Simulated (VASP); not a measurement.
# Ba8Hf8O23 (a cell with a defect) in VASP: notebook

The runs below take Ba8Hf8O23 (a cell with a defect) through relaxation of the atoms, single point, with PBEsol.

All numbers are computed with VASP 6.6.1; they aren't measurements. Logs are shortened: lines on timing, memory, paths and dates and some standing lists are left out, and cuts for length are marked.

## 1. The cell of the first run

The cell holds a defect, 39 atoms: a = 8.315 Å, b = 8.315 Å, c = 8.315 Å, α = 90.00°, β = 90.00°, γ = 90.00°.

## 2. Relaxation of the atoms, PBEsol

INCAR

```
PREC = Accurate
ENCUT = 520
EDIFF = 1E-7
ISMEAR = -1
SIGMA = 0.05
LREAL = Auto
LASPH = T
NELM = 120
ALGO = Normal
ISIF = 2
LWAVE = F
LCHARG = F
GGA = PS
IBRION = 2
NSW = 100
EDIFFG = -0.03
NELECT = 296.0
ISYM = 0
GGA_COMPAT = F
NELMIN = 4
NCORE = 4
```

KPOINTS

```
Automatic mesh
0
Gamma
  1 1 1
  0.25 0.25 0.25
```

POSCAR

```
Ba8Hf8O23
1.0
    8.3151870000      0.0000000000      0.0000000000
    0.0000000000      8.3151870000      0.0000000000
    0.0000000000      0.0000000000      8.3151870000
Ba Hf O
8 8 23
Direct
    0.0015410000      0.9959840000      0.0002440000
    0.9985050000      0.9974790000      0.5000800000
    0.9989970000      0.5036360000      0.9998270000
    0.9991640000      0.4983180000      0.5059450000
    0.5013290000      0.0014720000      0.0031600000
    0.4981610000      0.9955160000      0.5009010000
    0.5056280000      0.4981050000      0.9993910000
    0.5030980000      0.5004470000      0.4942380000
    0.2498520000      0.2468610000      0.2491330000
    0.2484690000      0.2523350000      0.7507370000
    0.2448380000      0.7493090000      0.2490480000
    0.2522550000      0.7505920000      0.7497580000
    0.7527820000      0.2519820000      0.2479090000
    0.7482310000      0.2509200000      0.7538950000
    0.7514110000      0.7484630000      0.2456170000
    0.7481550000      0.7500790000      0.7500270000
    0.2523820000      0.2511670000      0.9967790000
    0.2509950000      0.7487570000      0.0012120000
    0.2514960000      0.7499910000      0.5008240000
    0.7517780000      0.2490560000      0.9999810000
    0.7456320000      0.2520940000      0.5040850000
    0.7525480000      0.7524310000      0.9980590000
    0.7534800000      0.7483880000      0.4954930000
    0.9988220000      0.2510590000      0.2515900000
    0.0020450000      0.2512370000      0.7525110000
    0.0011880000      0.7499940000      0.2499300000
    0.0004430000      0.7500690000      0.7543090000
    0.4970730000      0.2448800000      0.2474800000
    0.5007890000      0.2512320000      0.7487990000
    0.5012730000      0.7471420000      0.2505260000
    0.5023040000      0.7480160000      0.7473820000
    0.2490830000      0.0001810000      0.2493810000
    0.2536890000      0.0034420000      0.7532040000
    0.2513820000      0.5024690000      0.2525750000
    0.2483590000      0.4986290000      0.7492840000
    0.7509710000      0.0055310000      0.2504080000
    0.7502340000      0.0000960000      0.7513480000
    0.7527580000      0.5008880000      0.2467300000
    0.7505960000      0.4973990000      0.7489930000
```

Potentials or basis: VASP PAW PBE potentials, release 64 (Ba_sv, Hf_pv, O).

Started as:

```sh
> cat potpaw_PBE.64/Ba_sv/POTCAR potpaw_PBE.64/Hf_pv/POTCAR potpaw_PBE.64/O/POTCAR > POTCAR
> mpirun -np 4 vasp_std > vasp.out
```

OUTCAR:

```text
PREC = Accurate
   ENCUT = 520
   EDIFF = 1E-7
   ISMEAR = -1
   LREAL = Auto
   LASPH = T
   NELM = 120
   ISIF = 2
   GGA = PS
   IBRION = 2
   NSW = 100
   EDIFFG = -0.03
   NELECT = 296.0
   ISYM = 0
   NELMIN = 4

 ion  position               nearest neighbor table
   1  0.002  0.996  0.000-  27 2.89  22 2.90  26 2.91  18 2.92  32 2.92  33 2.94  37 2.94  36 2.95
                            20 2.96  25 2.96  17 2.98  24 2.98  11 3.55  15 3.57  12 3.58   9 3.59
   2  0.999  0.997  0.500-  23 2.91  36 2.92  26 2.93  37 2.94  19 2.94  32 2.95  27 2.95  24 2.95
                            25 2.98  21 2.98  33 2.99  11 3.58  16 3.59  12 3.60  15 3.60   9 3.61
   3  0.999  0.504  1.000-  27 2.89  38 2.90  22 2.91  26 2.92  18 2.92  39 2.94  25 2.94  35 2.94
                            20 2.95  24 2.97  34 2.97  17 2.97  15 3.54  11 3.56  13 3.58  16 3.59
   4  0.999  0.498  0.506-  39 2.89  35 2.90  25 2.90  23 2.92  21 2.94  27 2.94  24 2.95  19 2.96
                            34 2.97  38 2.97  26 2.99  10 3.55  14 3.58  16 3.59  12 3.60  13 3.61
   5  0.501  0.001  0.003-  28 2.87  36 2.92  33 2.93  20 2.93  32 2.93  17 2.93  22 2.94  37 2.94
                            30 2.95  18 2.96  29 2.96  31 2.99   9 3.57  14 3.58  15 3.58  13 3.59
   6  0.498  0.996  0.501-  19 2.89  31 2.90  33 2.92  30 2.93  32 2.94  37 2.95  23 2.95  28 2.96
                            36 2.96  29 2.96  21 2.96  12 3.55  16 3.57   9 3.61  11 3.61  15 3.63
   7  0.506  0.498  0.999-  38 2.91  20 2.91  39 2.91  29 2.93  30 2.94  17 2.94  22 2.95  28 2.95
                            31 2.95  18 2.97  35 2.98  34 2.98  14 3.53  13 3.56  15 3.56  16 3.57
   8  0.503  0.500  0.494-  30 2.88  21 2.89  34 2.90  38 2.92  23 2.93  31 2.94  19 2.95  39 2.95
                            28 2.95  29 2.96  35 3.00  13 3.57  15 3.58  16 3.60   9 3.61  11 3.61
   9  0.250  0.247  0.249-  32 2.05  28 2.06  24 2.09  17 2.10  34 2.13   5 3.57   1 3.59   6 3.61
                             2 3.61   8 3.61   7 3.63   3 3.63   4 3.64
  10  0.248  0.252  0.751-  17 2.05  35 2.05  25 2.05  33 2.07  29 2.10   4 3.55   3 3.60   7 3.61
                             1 3.61   2 3.63   5 3.63   6 3.63   8 3.65
  11  0.245  0.749  0.249-  26 2.03  34 2.05  18 2.06  32 2.09  19 2.09  30 2.13   1 3.55   3 3.56
                             2 3.58   6 3.61   8 3.61   4 3.62   5 3.62   7 3.66
  12  0.252  0.751  0.750-  19 2.07  31 2.08  18 2.09  27 2.09  35 2.10  33 2.10   6 3.55   1 3.58
                             4 3.60   3 3.60   2 3.60   5 3.62   7 3.63   8 3.63
  13  0.753  0.252  0.248-  24 2.05  36 2.05  20 2.06  38 2.07  28 2.13  21 2.13   7 3.56   8 3.57
                             3 3.58   5 3.59   4 3.61   2 3.61   1 3.61   6 3.67
  14  0.748  0.251  0.754-  20 2.05  39 2.05  29 2.06  21 2.08  37 2.09  25 2.11   7 3.53   5 3.58
                             4 3.58   3 3.60   8 3.62   1 3.62   2 3.64   6 3.64
  15  0.751  0.748  0.246-  38 2.06  22 2.06  26 2.08  23 2.08  30 2.08  36 2.14   3 3.54   7 3.56
                             1 3.57   8 3.58   5 3.58   2 3.60   6 3.63   4 3.64
  16  0.748  0.750  0.750-  31 2.04  22 2.06  37 2.08  27 2.10  39 2.10  23 2.12   7 3.57   6 3.57
                             4 3.59   3 3.59   2 3.59   1 3.60   8 3.60   5 3.61
  17  0.252  0.251  0.997-  10 2.05   9 2.10   5 2.93   7 2.94   3 2.97   1 2.98
  18  0.251  0.749  0.001-  11 2.06  12 2.09   1 2.92   3 2.92   5 2.96   7 2.97
  19  0.251  0.750  0.501-  12 2.07  11 2.09   6 2.89   2 2.94   8 2.95   4 2.96
  20  0.752  0.249  1.000-  14 2.05  13 2.06   7 2.91   5 2.93   3 2.95   1 2.96
  21  0.746  0.252  0.504-  14 2.08  13 2.13   8 2.89   4 2.94   6 2.96   2 2.98
[... 16 lines left out ...]
  38  0.753  0.501  0.247-  15 2.06  13 2.07   3 2.90   7 2.91   8 2.92   4 2.97
  39  0.751  0.497  0.749-  14 2.05  16 2.10   4 2.89   7 2.91   3 2.94   8 2.95

IMPORTANT INFORMATION: All symmetrisations will be switched off!
NOSYMM: (Re-)initialisation of all symmetry stuff for point group C_1.

[... 42 lines left out ...]
   IMIX   =      4    mixing-type and parameters
     AMIX     =   0.40;   BMIX     =  1.00
     AMIX_MAG =   1.60;   BMIX_MAG =  1.00
  volume/ion in A,a.u.               =      14.74        99.48
  Fermi-wavevector in a.u.,A,eV,Ry     =   1.312099  2.479508 23.423853  1.721605
  Thomas-Fermi vector in A             =   2.442515
   LORBIT       =      0    0 simple, 1 ext, 2 COOP (PROOUT), +10 PAW based schemes
   GGA     = PS    functional components
   LHFCALC =     F    Hartree Fock is set to
   AEXX    =    0.0000 exact exchange contribution
   IVDW    =     0    specifies the selected vdW correction
   LEPSILON=     F    determine dielectric tensor
   LRPA    =     F    only Hartree local field effects (RPA)
 conjugate gradient relaxation of ions
 non-spin polarized calculation
  energy-cutoff  :      520.00
  volume of cell :      574.93
 maximum number of plane-waves:     15468
 NGX is ok and might be reduce to    64
   NGX = 31   NGY = 31   NGZ = 31

--------------------------------------- Ionic step        1  -------------------------------------------

 number of electron     296.0000010 magnetization

 Free energy of the ion-electron system (eV)
  ---------------------------------------------------
  ext. energy  EPLUGINS =         0.00000000
  ---------------------------------------------------
  free energy    TOTEN  =      -360.26335972 eV

  energy without entropy =     -360.26306052  energy(sigma->0) =     -360.26321012

------------------------ aborting loop because EDIFF is reached ----------------------------------------

  FORCE on cell =-STRESS in cart. coord.  units (eV):
  Direction    XX          YY          ZZ          XY          YZ          ZX
  --------------------------------------------------------------------------------------
  -------------------------------------------------------------------------------------
  Total      -15.3843635    -15.4313849    -20.7612329      0.0909168      0.2735630     -0.0677289
  in kB      -42.8720305    -43.0030664    -57.8559010      0.2533603      0.7623455     -0.1887421
  external PRESSURE =     -47.9103326 kB  Pullay stress =       0.0000000 kB
[... 200 lines left out ...]
  FREE ENERGIE OF THE ION-ELECTRON SYSTEM (eV)
  ---------------------------------------------------
  free  energy   TOTEN  =      -361.7336831748 eV

  energy  without entropy=     -361.7336831745  energy(sigma->0) =     -361.73368317

[... ionic steps 4 to 15 ...]

--------------------------------------- Ionic step       16  -------------------------------------------

 number of electron     296.0000076 magnetization

------------------------ aborting loop because EDIFF is reached ----------------------------------------
[... 141 lines left out ...]
--------------------------------------- Ionic step       18  -------------------------------------------

 number of electron     296.0000076 magnetization

 Free energy of the ion-electron system (eV)
  ---------------------------------------------------
  ext. energy  EPLUGINS =         0.00000000
  ---------------------------------------------------
  free energy    TOTEN  =      -362.08943032 eV

  energy without entropy =     -362.08943032  energy(sigma->0) =     -362.08943032

 E-fermi :   3.4369     XC(G=0): -10.9855

 val. band max:        2.1359497220   @ k =   0.2500  -0.2500   0.2500
 cond. band min:       5.0035409106   @ k =  -0.2500  -0.2500   0.2500
 fundamental gap:      2.8675911887
 Fermi energy:         3.4369479017

 k-point     1 :       0.2500    0.2500    0.2500
  band No.  band energies     occupation
      1     -27.2475      2.00000
      2     -27.0723      2.00000
      3     -26.7589      2.00000
      4     -26.7588      2.00000
      5     -26.7510      2.00000
      6     -26.7508      2.00000
[... 641 lines left out ...]
    159       7.7273      0.00000
    160       7.9729      0.00000
 [bands above 160 left out]

------------------------ aborting loop because EDIFF is reached ----------------------------------------

  FORCE on cell =-STRESS in cart. coord.  units (eV):
  Direction    XX          YY          ZZ          XY          YZ          ZX
  --------------------------------------------------------------------------------------
  -------------------------------------------------------------------------------------
  Total      -16.6393409    -16.6466086    -11.5847858     -0.0107812      0.0069383      0.0046377
  in kB      -46.3693108    -46.3895640    -32.2836424     -0.0300444      0.0193352      0.0129240
  external PRESSURE =     -41.6808391 kB  Pullay stress =       0.0000000 kB
[... 54 lines left out ...]
  FREE ENERGIE OF THE ION-ELECTRON SYSTEM (eV)
  ---------------------------------------------------
  free  energy   TOTEN  =      -362.0894303247 eV

  energy  without entropy=     -362.0894303247  energy(sigma->0) =     -362.08943032

 reached required accuracy - stopping structural energy minimisation
```

Run time: 23 min. Hardware: 4 MPI ranks of Intel Xeon Platinum 8488C (Sapphire Rapids), shared host; peak memory 0.28 GiB.

What came out:

```
Free energy                  : -362.0894 eV
Energy gained by relaxing    : 46.8 meV/atom
Ionic steps                  : 18
Largest force after relaxing : 0.025 eV/Å
```

Forces on the atoms (eV/Å):
```
Ba  -0.003 -0.006  0.002
Ba  -0.007 -0.001  0.002
Ba  -0.003  0.010  0.001
Ba  -0.004  0.001  0.006
Ba   0.004 -0.002  0.001
Ba  -0.006  0.000  0.001
Ba   0.007  0.007  0.002
Ba  -0.001  0.001 -0.008
Hf   0.005 -0.007  0.007
Hf   0.005 -0.007  0.001
Hf   0.003 -0.004 -0.010
Hf  -0.001  0.007  0.010
Hf   0.005 -0.012 -0.004
Hf  -0.007 -0.001  0.004
Hf  -0.013  0.003 -0.011
Hf   0.000  0.003  0.016
O    0.007 -0.008 -0.022
O   -0.007  0.002  0.000
O    0.000 -0.006  0.007
O    0.003  0.004  0.004
O    0.006 -0.006  0.006
O    0.001 -0.006  0.002
O   -0.002  0.001 -0.004
O   -0.013  0.003 -0.002
O   -0.002  0.007  0.000
O   -0.004  0.004 -0.002
O    0.000 -0.005  0.008
O   -0.001  0.001 -0.002
O    0.011 -0.004 -0.001
O    0.010 -0.007 -0.015
O   -0.001  0.001  0.012
O   -0.003 -0.007  0.002
O   -0.001  0.000 -0.005
O   -0.001  0.022 -0.007
O    0.003  0.006  0.000
O    0.002  0.017 -0.010
O    0.007  0.001  0.014
O    0.006  0.001 -0.004
O   -0.003 -0.011  0.002
```

The path:
```tsv
step	energy change (eV)	largest force (eV/Å)	pressure (GPa)
1	0.0000	4.6603	-4.79
2	-1.3221	2.9685	-3.12
3	-1.4703	0.6477	-3.66
4	-1.6429	0.4504	-3.75
5	-1.6927	0.6250	-3.76
6	-1.7516	1.0290	-3.93
7	-1.7576	0.6735	-3.90
8	-1.7811	0.6806	-4.00
9	-1.7834	0.3764	-3.98
10	-1.8117	0.1915	-4.05
11	-1.8154	0.2377	-4.08
12	-1.8231	0.1729	-4.17
13	-1.8231	0.1532	-4.16
14	-1.8249	0.1447	-4.18
15	-1.8251	0.0898	-4.17
16	-1.8255	0.1263	-4.17
17	-1.8256	0.0607	-4.17
18	-1.8261	0.0246	-4.17
```

Final structure:
```cif
data_structure
_symmetry_space_group_name_H-M 'P 1'
_symmetry_Int_Tables_number 1
_cell_length_a 8.3152
_cell_length_b 8.3152
_cell_length_c 8.3152
_cell_angle_alpha 90.000
_cell_angle_beta 90.000
_cell_angle_gamma 90.000
_cell_volume 574.93
loop_
_atom_site_label
_atom_site_type_symbol
_atom_site_fract_x
_atom_site_fract_y
_atom_site_fract_z
_atom_site_occupancy
Ba1 Ba 0.99225 0.99157 0.99995 1
Ba2 Ba 0.99294 0.99199 0.49995 1
Ba3 Ba 0.99211 0.50815 0.99991 1
Ba4 Ba 0.99284 0.50761 0.49985 1
Ba5 Ba 0.50883 0.99147 0.00000 1
Ba6 Ba 0.50858 0.99199 0.49998 1
Ba7 Ba 0.50893 0.50819 0.99996 1
Ba8 Ba 0.50846 0.50763 0.50018 1
Hf1 Hf 0.25048 0.25000 0.23300 1
Hf2 Hf 0.25041 0.25004 0.76731 1
Hf3 Hf 0.25070 0.74979 0.25304 1
Hf4 Hf 0.25062 0.74979 0.74704 1
Hf5 Hf 0.75047 0.24987 0.25294 1
Hf6 Hf 0.75057 0.24989 0.74699 1
Hf7 Hf 0.75073 0.74980 0.24959 1
Hf8 Hf 0.75064 0.74990 0.75027 1
O1 O 0.24973 0.25129 0.00021 1
O2 O 0.25141 0.74881 0.00005 1
O3 O 0.25003 0.75077 0.50002 1
O4 O 0.75067 0.24919 0.99993 1
O5 O 0.74999 0.25075 0.49995 1
O6 O 0.75007 0.75064 0.99994 1
O7 O 0.75113 0.74943 0.49996 1
O8 O 0.00628 0.24993 0.26713 1
O9 O 0.00616 0.24929 0.73304 1
O10 O 0.00083 0.74932 0.24682 1
O11 O 0.00076 0.75047 0.75303 1
O12 O 0.49492 0.24951 0.26635 1
O13 O 0.49470 0.25041 0.73378 1
O14 O 0.50048 0.75013 0.24822 1
O15 O 0.50050 0.74940 0.75183 1
O16 O 0.25040 0.00551 0.26591 1
O17 O 0.25093 0.00556 0.73442 1
O18 O 0.25089 0.49395 0.26802 1
O19 O 0.24999 0.49417 0.73263 1
O20 O 0.75093 0.99985 0.24813 1
O21 O 0.74998 0.00006 0.75152 1
O22 O 0.75032 0.49967 0.24673 1
O23 O 0.75113 0.49985 0.75321 1
```

Caveat: the cell carries a net charge on a neutralising background, which shifts energy and pressure; the cell is charged against a uniform background, so pressure and absolute levels hang on convention; the PAW data sets were made with another functional, which shifts forces and pressure a little; spin-orbit coupling is left out, which moves the levels of the heavy elements.

## 3. Single point, PBEsol

INCAR

```
ALGO = Normal
EDIFF = 1E-6
ENCUT = 520
GGA = PS
GGA_COMPAT = False
ISIF = 2
ISMEAR = -1
ISYM = 0
LASPH = True
LCHARG = False
LREAL = Auto
LWAVE = False
NBANDS = 174
NELECT = 296.0
NELM = 120
PREC = Accurate
SIGMA = 0.05
```

KPOINTS is that of step 2.

POSCAR

```
Ba8Hf8O23
1.0
    8.3151870000      0.0000000000      0.0000000000
    0.0000000000      8.3151870000      0.0000000000
    0.0000000000      0.0000000000      8.3151870000
Ba Hf O
8 8 23
Direct
    0.9907300000      0.9901260000      0.9998290000
    0.9930540000      0.9923340000      0.4991030000
    0.9912690000      0.5092340000      0.0000120000
    0.9929200000      0.5074960000      0.5000460000
    0.5098230000      0.9906100000      0.0000530000
    0.5082300000      0.9922600000      0.5000120000
    0.5103800000      0.5097120000      0.0002060000
    0.5080790000      0.5074280000      0.5009220000
    0.2507340000      0.2501000000      0.2332590000
    0.2503350000      0.2497200000      0.7667550000
    0.2506960000      0.7497000000      0.2531120000
    0.2504450000      0.7500740000      0.7469190000
    0.7504200000      0.2500140000      0.2531280000
    0.7506920000      0.2497560000      0.7469340000
    0.7505400000      0.7498360000      0.2500090000
    0.7505990000      0.7499160000      0.7500400000
    0.2504020000      0.2500790000      0.0000070000
    0.2506780000      0.7497260000      0.0000170000
    0.2504620000      0.7500260000      0.5000160000
    0.7507120000      0.2497930000      0.0000230000
    0.7504080000      0.2499800000      0.5000260000
    0.7504820000      0.7499330000      0.0000250000
    0.7506740000      0.7498410000      0.5000280000
    0.0066440000      0.2504430000      0.2695540000
    0.0059730000      0.2493530000      0.7314910000
    0.0006480000      0.7499090000      0.2466000000
    0.0005960000      0.7498960000      0.7536500000
    0.4951240000      0.2503860000      0.2683090000
    0.4944740000      0.2492700000      0.7307750000
    0.5005450000      0.7498230000      0.2466350000
    0.5004810000      0.7498290000      0.7532410000
    0.2511620000      0.0059690000      0.2692080000
    0.2500730000      0.0053050000      0.7317150000
    0.2510590000      0.4944650000      0.2685610000
    0.2499790000      0.4937930000      0.7304760000
    0.7506170000      0.9999530000      0.2467770000
    0.7505660000      0.9999080000      0.7534430000
    0.7505650000      0.4998400000      0.2464380000
    0.7504650000      0.4998060000      0.7534400000
```

Potentials or basis: VASP PAW PBE potentials, release 64 (Ba_sv, Hf_pv, O).

Started as:

```sh
> cat potpaw_PBE.64/Ba_sv/POTCAR potpaw_PBE.64/Hf_pv/POTCAR potpaw_PBE.64/O/POTCAR > POTCAR
> mpirun -np 1 vasp_std > vasp.out
```

Wall time 8.4 min (1 thread of Intel Xeon 6975P-C (Granite Rapids), shared host); peak memory 0.72 GiB.

The run converged. Its results:

- Free energy: -362.0819 eV
- Largest force: 0.103 eV/Å

Forces on the atoms (eV/Å):
```
Ba   0.072  0.070 -0.002
Ba   0.009  0.010  0.033
Ba   0.050 -0.051  0.000
Ba   0.013 -0.012 -0.001
Ba  -0.050  0.051 -0.001
Ba  -0.015  0.013  0.000
Ba  -0.072 -0.073  0.002
Ba  -0.010 -0.010 -0.033
Hf  -0.001  0.000 -0.028
Hf   0.003  0.001  0.029
Hf   0.004  0.017  0.024
Hf  -0.004 -0.018 -0.023
Hf   0.015  0.004  0.023
Hf  -0.013 -0.005 -0.024
Hf  -0.005 -0.006 -0.023
Hf   0.005  0.006  0.024
O   -0.004 -0.001  0.000
O   -0.003  0.002  0.000
O   -0.003  0.000  0.000
O   -0.003  0.001  0.001
O   -0.002  0.000  0.000
O   -0.003  0.001  0.001
O   -0.004  0.001  0.000
O   -0.002 -0.014 -0.077
O    0.018  0.014  0.054
O    0.013  0.002  0.011
O    0.000 -0.007 -0.017
O   -0.017 -0.012 -0.053
O    0.003  0.016  0.075
O    0.005  0.006  0.014
O   -0.007 -0.002 -0.010
O   -0.015 -0.004 -0.074
O    0.010  0.018  0.053
O   -0.013 -0.018 -0.055
O    0.013  0.003  0.079
O    0.005  0.010  0.011
O   -0.003 -0.004 -0.014
O    0.009  0.002  0.016
O    0.002 -0.012 -0.013
```

Levels at points of the mesh, in eV from the Fermi level:
| k point | band 146 | band 147 | band 148 | band 149 | band 150 | band 151 |
| --- | --- | --- | --- | --- | --- | --- |
| (0.25, 0.25, 0.25) | -1.45 | -1.36 | -1.35 | 1.59 | 2.98 | 2.99 |

Caveat: the cell carries a net charge on a neutralising background, which shifts energy and pressure; the cell is charged against a uniform background, so pressure and absolute levels hang on convention; the PAW data sets were made with another functional, which shifts forces and pressure a little; spin-orbit coupling is left out, which moves the levels of the heavy elements.
